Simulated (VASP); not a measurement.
Wanted: the native input for a VASP 6.6.1 run.

```yaml
Task: single point
Functional: PBE
Potentials_or_basis: VASP PAW PBE potentials, release 64 (Sn_d, O)
Cutoff: 520 eV
k_mesh: 1 × 1 × 1, shifted
Occupations: gaussian, width 0.01 eV
Spin: no spin polarisation
Dipole_correction: no
Further_INCAR_settings: ALGO = Normal; EDIFF = 1e-06; NBANDS = 118
```

The structure of Sn8O15 (a cell with a defect) lies in POSCAR:

```
Sn8O15
1.0
    4.8274600300      4.8274600300      0.0000000000
   -4.8274600300      4.8274600300      0.0000000000
    0.0000000000      0.0000000000      6.4759066800
Sn O
8 15
Direct
    0.0041939867      0.4978045598      0.2534992409
    0.4970883814     -0.0007022217      0.2506441328
   -0.0005803473     -0.0013909325      0.0003457249
    0.5022238272      0.4990007507      0.0005111256
    0.0039566225      0.4992705070      0.7479134075
    0.4983106207     -0.0009428518      0.7507123180
   -0.0025070164     -0.0010589852      0.5004349908
    0.4994978358      0.4995401928      0.5006547096
    0.0028158753      0.8052196301      0.2523785837
    0.4899982007      0.3055913173      0.2512959647
    0.0005495877      0.1907249295      0.2512307874
    0.4898875722      0.6929958000      0.2508241524
    0.3054056064     -0.0011006058      0.0000625026
    0.8095315905      0.4997338408      0.0015541475
    0.1959757599      0.4980647990      0.0008859544
    0.6920802329      0.0012727040      0.0014600828
    0.0002573989      0.8062356309      0.7488160696
    0.4939711899      0.3053467474      0.7497704802
    0.0007985869      0.1919016774      0.7490870664
    0.4974371038      0.6930510199      0.7510544481
    0.3048519738      0.0005261073      0.5010272561
    0.8023264107      0.4993349834      0.5007004336
    0.6911267432     -0.0013206625      0.5000574973
```

One way to write it, as run:

INCAR

```
SYSTEM = Sn8O15
PREC     = Accurate       ! precision mode
ENCUT    = 520            ! plane-wave cutoff, eV
EDIFF    = 1E-6           ! SCF threshold, eV
ISMEAR   = 0              ! smearing method
SIGMA    = 0.01           ! smearing width, eV
LREAL    = .FALSE.        ! projectors in reciprocal space
LASPH    = .TRUE.         ! aspherical terms in the spheres
NELM     = 120            ! most SCF steps
ALGO     = Normal         ! electronic algorithm
ISIF     = 2              ! what is computed and relaxed
LWAVE    = .FALSE.        ! write WAVECAR
LCHARG   = .FALSE.        ! write CHGCAR
GGA      = PE             ! functional
NBANDS   = 118            ! bands
GGA_COMPAT= .FALSE.
```

KPOINTS

```
Automatic mesh
0
Gamma
  1 1 1
  0.25 0.25 0.25
```

Potentials or basis: VASP PAW PBE potentials, release 64 (Sn_d, O).

Command:

```sh
$ cat potpaw_PBE.64/Sn_d/POTCAR potpaw_PBE.64/O/POTCAR > POTCAR
$ mpirun -np 1 vasp_std > vasp.out
```

Results of the run:

```json
{"Pressure": "1.8 GPa", "Largest force": "0.102 eV/Å", "Band gap on the k mesh": "1.80 eV"}
```

Caveat: spin-orbit coupling is left out, which moves the levels of the heavy elements.

Run time: 6.5 min on 1 thread of Intel(R) Xeon(R) Processor (Emerald Rapids), on a shared host, peak memory 0.38 GiB.
